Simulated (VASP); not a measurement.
# Zn3Cd13Ge16P32 (P1) in VASP: further runs, part 2 of 2

VASP 6.6.1. Earlier steps stand in the parts before.

## Step 3: Single point, PBEsol

INCAR reads:

```
SYSTEM = Zn3Cd13Ge16P32
PREC = Accurate
ENCUT = 520
EDIFF = 1E-6
ISMEAR = -1
SIGMA = 0.05
LREAL = Auto
LASPH = .True.
NELM = 80
ALGO = Normal
ISIF = 2
LWAVE = .False.
LCHARG = .True.
GGA = PS
LELF = .True.
LVHAR = .True.
ISYM = 0
NBANDS = 326
LUSENCCL = .False.
```

KPOINTS reads:

```
Automatic mesh
0
Gamma
  1 1 1
  0.25 0.25 0.25
```

POSCAR reads:

```
Zn3Cd13Ge16P32
1.0
   11.3105250057     -0.0006027515     -0.0002134243
   -0.0006026572     11.3122943074     -0.0002134246
   -0.0002008818     -0.0002009135     10.8350488231
Cd Zn Ge P
13 3 16 32
Direct
    0.9983750000      0.9986190000      0.0029680000
    0.0021120000      0.5017440000      0.0028650000
    0.5016980000      0.0022870000      0.0026080000
    0.4971340000      0.4982980000      0.0035280000
    0.0011340000      0.2497740000      0.2516970000
    0.5019790000      0.7512160000      0.2524290000
    0.2499160000      0.9998130000      0.7510090000
    0.2506640000      0.4988340000      0.7500230000
    0.7526880000      0.9974750000      0.7485100000
    0.7486150000      0.5009200000      0.7498140000
    0.2517280000      0.2478320000      0.4989000000
    0.2477220000      0.7527170000      0.4995560000
    0.7476780000      0.2527110000      0.4985480000
    0.9973590000      0.7479460000      0.2516380000
    0.4993170000      0.2479430000      0.2506630000
    0.7505790000      0.7475250000      0.4972080000
    0.9970470000      0.9949960000      0.4962690000
    0.9982860000      0.5052040000      0.4981560000
    0.5038000000      0.9995340000      0.4980050000
    0.5030480000      0.5005190000      0.4963750000
    0.2502150000      0.9993170000      0.2480810000
    0.2501530000      0.5008600000      0.2514350000
    0.7509050000      0.9981230000      0.2519950000
    0.7500140000      0.5018110000      0.2489180000
    0.2527880000      0.2502140000      0.0010870000
    0.2481830000      0.7501720000      0.9996620000
    0.7483650000      0.2504440000      0.0018750000
    0.7526190000      0.7500480000      0.0008290000
    0.0001140000      0.2499720000      0.7484320000
    0.9975030000      0.7499250000      0.7471830000
    0.5008930000      0.2503110000      0.7486830000
    0.5031080000      0.7505360000      0.7473550000
    0.1396060000      0.1248280000      0.1241000000
    0.1344900000      0.6306640000      0.1323390000
    0.6349150000      0.1292620000      0.1332160000
    0.6387350000      0.6251780000      0.1234350000
    0.1082800000      0.1206280000      0.6220600000
    0.1107340000      0.6246870000      0.6254070000
    0.6119410000      0.1239790000      0.6249690000
    0.6179130000      0.6295780000      0.6162340000
    0.3648640000      0.3686670000      0.1332830000
    0.3610230000      0.8738450000      0.1238200000
    0.8612270000      0.3749240000      0.1254830000
    0.8658050000      0.8686070000      0.1316640000
    0.3811020000      0.1124970000      0.3682310000
    0.3742210000      0.6117010000      0.3758710000
    0.8736170000      0.1107330000      0.3752810000
    0.8725110000      0.6215190000      0.3738380000
    0.1238920000      0.3910220000      0.3764870000
    0.1186220000      0.8830160000      0.3660620000
    0.6192280000      0.3840860000      0.3654950000
    0.6326650000      0.8825450000      0.3815260000
    0.1252330000      0.3599630000      0.8760060000
    0.1221290000      0.8604000000      0.8732970000
    0.6233460000      0.3609440000      0.8752110000
    0.6258550000      0.8610320000      0.8764620000
    0.3914720000      0.3761180000      0.6231430000
    0.3899350000      0.8761740000      0.6235380000
    0.8888030000      0.3766470000      0.6230190000
    0.8814090000      0.8663180000      0.6160650000
    0.3757480000      0.1392880000      0.8741320000
    0.3753440000      0.6388880000      0.8740330000
    0.8740780000      0.1388730000      0.8755090000
    0.8754400000      0.6382900000      0.8748420000
```

Potentials or basis: VASP PAW PBE potentials, release 64 (Cd, Zn, Ge_d, P).

Run with:

```
$ cat potpaw_PBE.64/Cd/POTCAR potpaw_PBE.64/Zn/POTCAR potpaw_PBE.64/Ge_d/POTCAR potpaw_PBE.64/P/POTCAR > POTCAR
$ mpirun -np 1 vasp_std > vasp.out
```

It took 2.4 min on 1 × NVIDIA H100 80GB with 1 thread of AMD EPYC 7R13 (Zen 3), shared host; peak memory 2 GiB.

The run converged. Its results:

- Free energy: -290.5108 eV
- Pressure: 0.1 GPa
- Largest force: 0.049 eV/Å
- Band gap on the k mesh: 1.39 eV

Forces in eV/Å, atoms in the order of the input:
```
Cd  -0.002 -0.002  0.001
Cd   0.001 -0.002  0.001
Cd   0.003 -0.002 -0.001
Cd   0.001  0.000  0.001
Cd  -0.001 -0.004  0.000
Cd  -0.001  0.000  0.001
Cd  -0.001  0.000  0.000
Cd   0.001  0.001  0.000
Cd   0.001  0.001 -0.001
Cd  -0.002  0.000  0.000
Cd  -0.001 -0.003 -0.004
Cd   0.000  0.000 -0.003
Cd  -0.002  0.000 -0.001
Zn   0.007  0.001  0.001
Zn   0.000  0.005 -0.002
Zn   0.001  0.003 -0.002
Ge  -0.001  0.004 -0.001
Ge   0.002  0.000  0.004
Ge   0.001 -0.001  0.003
Ge  -0.001 -0.004 -0.001
Ge   0.001 -0.003  0.000
Ge   0.001  0.003  0.000
Ge   0.004 -0.003  0.001
Ge  -0.001  0.000  0.000
Ge  -0.001 -0.003 -0.005
Ge  -0.002  0.003 -0.001
Ge  -0.004  0.003 -0.006
Ge   0.000 -0.002 -0.002
Ge   0.000  0.000  0.004
Ge  -0.001 -0.002  0.006
Ge  -0.001  0.000  0.005
Ge  -0.001  0.002  0.003
P    0.045  0.004  0.003
P    0.028  0.011  0.009
P    0.031  0.008  0.007
P    0.044  0.001 -0.002
P   -0.043 -0.001 -0.002
P   -0.047 -0.003  0.000
P   -0.045  0.001  0.001
P   -0.033  0.007 -0.005
P   -0.033 -0.010  0.013
P   -0.046 -0.003 -0.002
P   -0.042  0.002 -0.002
P   -0.031 -0.006  0.005
P    0.006 -0.032 -0.008
P   -0.002 -0.047  0.001
P    0.003 -0.047  0.000
P    0.003 -0.027 -0.001
P   -0.001  0.044  0.000
P   -0.006  0.032 -0.012
P   -0.013  0.036 -0.011
P    0.005  0.034  0.007
P    0.004 -0.045 -0.002
P   -0.003 -0.042 -0.003
P    0.004 -0.044 -0.004
P   -0.002 -0.042  0.003
P    0.046  0.001  0.002
P    0.042  0.001  0.000
P    0.043 -0.002  0.004
P    0.035 -0.007 -0.010
P   -0.001  0.049  0.000
P    0.005  0.041  0.000
P    0.000  0.045  0.002
P    0.002  0.044  0.003
```

Stress tensor (GPa, compression positive):
```
 0.13 -0.49 -0.45
-0.49  0.13 -0.46
-0.45 -0.46  0.12
```

Levels at points of the mesh, in eV from the valence-band top:
| k point | band 285 | band 286 | band 287 | band 288 | band 289 | band 290 | band 291 | band 292 |
| --- | --- | --- | --- | --- | --- | --- | --- | --- |
| (0.25, 0.25, 0.25) | -0.33 | -0.25 | -0.17 | 0.00 | 1.39 | 1.67 | 1.76 | 1.77 |

Caveat: the k points lie up to 0.58 Å⁻¹ apart; the PAW data sets were made with another functional, which shifts forces and pressure a little; a shifted mesh leaves out Γ, where band edges can lie. A k mesh can miss the band edges.

## Step 4: Single point, HSE06

Edit POSCAR of step 3 so:

```diff
@@ -2,5 +2,5 @@
 1.0
-   11.3105250057     -0.0006027515     -0.0002134243
-   -0.0006026572     11.3122943074     -0.0002134246
-   -0.0002008818     -0.0002009135     10.8350488231
+   11.3105250000     -0.0006030000     -0.0002130000
+   -0.0006030000     11.3122940000     -0.0002130000
+   -0.0002010000     -0.0002010000     10.8350490000
 Cd Zn Ge P
```

INCAR.step1 reads:

```
PREC     = Accurate       # precision mode
ENCUT    = 520            # plane-wave cutoff, eV
EDIFF    = 1E-5           # SCF threshold, eV
ISMEAR   = -1             # smearing method
SIGMA    = 0.05           # smearing width, eV
LREAL    = Auto         
LASPH    = T              # aspherical terms in the spheres
NELM     = 80             # most SCF steps
ALGO     = Normal         # electronic algorithm
ISIF     = 2              # what is computed and relaxed
LWAVE    = T              # write WAVECAR
LCHARG   = F              # write CHGCAR
NBANDS   = 326            # bands
GGA      = PE             # functional
LUSENCCL = F
```

INCAR.step2 reads:

```
PREC     = Accurate       # precision mode
ENCUT    = 520            # plane-wave cutoff, eV
EDIFF    = 1E-6           # SCF threshold, eV
ISMEAR   = -1             # smearing method
SIGMA    = 0.05           # smearing width, eV
LREAL    = Auto         
LASPH    = T              # aspherical terms in the spheres
NELM     = 80             # most SCF steps
ALGO     = Normal         # electronic algorithm
ISIF     = 2              # what is computed and relaxed
LWAVE    = F              # write WAVECAR
LCHARG   = F              # write CHGCAR
GGA      = PE             # functional
LHFCALC  = T              # exact exchange
HFSCREEN = 0.2079         # screening, 1/A
PRECFOCK = Fast         
NBANDS   = 326            # bands
ISTART   = 1            
LUSENCCL = F
```

KPOINTS reads:

```
regular mesh
0
Gamma
  1 1 1
```

Run with:

```
$ cat potpaw_PBE.64/Cd/POTCAR potpaw_PBE.64/Zn/POTCAR potpaw_PBE.64/Ge_d/POTCAR potpaw_PBE.64/P/POTCAR > POTCAR
$ cp INCAR.step1 INCAR
$ mpirun -np 1 vasp_gam > vasp.out
$ cp INCAR.step2 INCAR
$ mpirun -np 1 vasp_gam > vasp.out
```

Run time: 20 min. Hardware: 1 × NVIDIA H100 80GB with 1 thread of AMD EPYC 7R13 (Zen 3), shared host; peak memory 1.8 GiB.

The run converged. Its results:

* Free energy: -314.0134 eV
* Pressure: 1.5 GPa
* Largest force: 0.546 eV/Å
* Band gap on the k mesh: 1.80 eV

Forces on the atoms (eV/Å):
```
Cd  -0.022 -0.024 -0.046
Cd  -0.025 -0.026 -0.042
Cd  -0.014 -0.029 -0.043
Cd  -0.016 -0.016 -0.040
Cd  -0.035 -0.023 -0.042
Cd  -0.022 -0.021 -0.039
Cd  -0.030 -0.018 -0.041
Cd  -0.026 -0.023 -0.056
Cd  -0.027 -0.029 -0.053
Cd  -0.025 -0.015 -0.027
Cd  -0.019 -0.028 -0.033
Cd  -0.026 -0.025 -0.052
Cd  -0.030 -0.026 -0.054
Zn   0.003  0.006 -0.024
Zn  -0.004  0.013 -0.025
Zn   0.011 -0.008 -0.020
Ge  -0.104 -0.055 -0.030
Ge  -0.065 -0.087  0.015
Ge  -0.101 -0.074  0.017
Ge  -0.093 -0.075 -0.044
Ge  -0.055 -0.096 -0.032
Ge  -0.067 -0.083  0.009
Ge  -0.049 -0.079  0.009
Ge  -0.092 -0.074 -0.015
Ge  -0.100 -0.098 -0.005
Ge  -0.074 -0.049 -0.016
Ge  -0.064 -0.049 -0.028
Ge  -0.095 -0.097 -0.004
Ge  -0.074 -0.093  0.001
Ge  -0.066 -0.111 -0.016
Ge  -0.065 -0.092 -0.011
Ge  -0.069 -0.069  0.000
P    0.495  0.046  0.015
P    0.490 -0.009 -0.002
P    0.474 -0.001  0.009
P    0.490  0.039  0.005
P   -0.386  0.068  0.053
P   -0.408  0.081  0.044
P   -0.393  0.088  0.042
P   -0.414  0.055  0.040
P   -0.421  0.075  0.029
P   -0.405  0.078  0.017
P   -0.390  0.077  0.014
P   -0.416  0.075  0.025
P    0.064 -0.425  0.030
P    0.088 -0.398  0.038
P    0.086 -0.413  0.025
P    0.047 -0.449 -0.003
P    0.028  0.500  0.014
P    0.059  0.515  0.045
P    0.063  0.540  0.041
P   -0.012  0.480 -0.012
P    0.078 -0.398  0.004
P    0.073 -0.374  0.031
P    0.092 -0.401  0.043
P    0.066 -0.391  0.021
P    0.470  0.022  0.019
P    0.498  0.031  0.024
P    0.483  0.035  0.031
P    0.526  0.064  0.074
P    0.029  0.490  0.006
P    0.032  0.500  0.027
P    0.028  0.499  0.022
P    0.025  0.474  0.019
```

Stress tensor (GPa, compression positive):
```
1.75 0.14 0.14
0.14 1.74 0.13
0.14 0.13 1.11
```

Levels at points of the mesh, in eV from the valence-band top:
```csv
k point,band 284,band 285,band 286,band 287,band 288,band 289,band 290,band 291,band 292,band 293
"(0.00, 0.00, 0.00)",-0.59,-0.57,-0.17,-0.16,0.00,1.80,1.86,2.01,2.03,2.08
```

Caveat: the k points lie up to 0.58 Å⁻¹ apart; the PAW data sets were made with another functional, which shifts forces and pressure a little. A k mesh can miss the band edges.

## Step 5: Summary

```csv
level,cell,k mesh,grid for exact exchange (PRECFOCK),share of exact exchange,screening parameter,gap on the mesh (eV),pressure (GPa),largest force (eV/Å)
PBEsol,"a = 11.317, b = 11.317, c = 10.813 Å, 64 atoms, atomic positions A","1 × 1 × 1, shifted",-,-,-,1.43,0.5,1.41
PBEsol,"a = 11.311, b = 11.312, c = 10.835 Å, 64 atoms, atomic positions B","1 × 1 × 1, shifted",-,-,-,1.39,0.1,0.05
HSE06,"a = 11.311, b = 11.312, c = 10.835 Å, 64 atoms, atomic positions B",1 × 1 × 1,Fast,0.25,0.2079 1/Å,1.80,1.5,0.55
```

Alike in all rows: task single point; potentials or basis VASP PAW PBE potentials, release 64 (Cd, Zn, Ge_d, P); no spin polarisation; cutoff (eV) 520; smearing fermi-dirac 0.05 eV.

Caveats: all runs use coarse meshes; the PAW data sets were made with another functional, which shifts forces and pressure a little; a shifted mesh leaves out Γ, where band edges can lie (at least some runs).

Total energies depend on the potentials used, so only differences within one code and one set of settings carry meaning.
